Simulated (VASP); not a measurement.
Set up this calculation in VASP 6.6.1, as the native input.

- Task: single point
- Functional: PBE
- Potentials or basis: VASP PAW PBE potentials, release 64 (Cl)
- Cutoff: 500 eV
- k mesh: 15 × 15 × 15
- Occupations: fermi-dirac, width 0.05 eV
- Spin: no spin polarisation
- Dipole correction: no
- Further INCAR settings: ALGO = Normal; EDIFF = 1e-06; NBANDS = 10

The structure of Cl lies in POSCAR:

```
Cl
1.0
    0.0000000000      2.1975866467      2.1975866467
    2.1975866467      0.0000000000      2.1975866467
    2.1975866467      2.1975866467      0.0000000000
Cl
1
Direct
    0.0000000000      0.0000000000      0.0000000000
```

The input as run:

INCAR

```
SYSTEM = Cl
PREC = Accurate ; ENCUT = 500
EDIFF = 1E-6 ; ISMEAR = -1
SIGMA = 0.05 ; LREAL = .False.
LASPH = .True. ; NELM = 120
ALGO = Normal ; ISIF = 2
LWAVE = .False. ; LCHARG = .False.
GGA = PE ; NBANDS = 10
GGA_COMPAT = .False.
```

KPOINTS

```
regular mesh
0
Gamma
  15 15 15
  0 0 0
```

Potentials or basis: VASP PAW PBE potentials, release 64 (Cl).

Command:

```sh
$ cat potpaw_PBE.64/Cl/POTCAR > POTCAR
$ mpirun -np 1 vasp_std > vasp.out
```

Results of the run:

The pressure is -0.1 GPa and the band gap on the k mesh is zero (an odd number of electrons rules out a gap without spin polarisation).

Caveat: an odd number of electrons without spin polarisation forces a metal; a magnetic or distorted state may lie lower.

Wall time 13 s on 1 thread of Intel Xeon 8481C (shared host), peak memory 0.14 GiB.
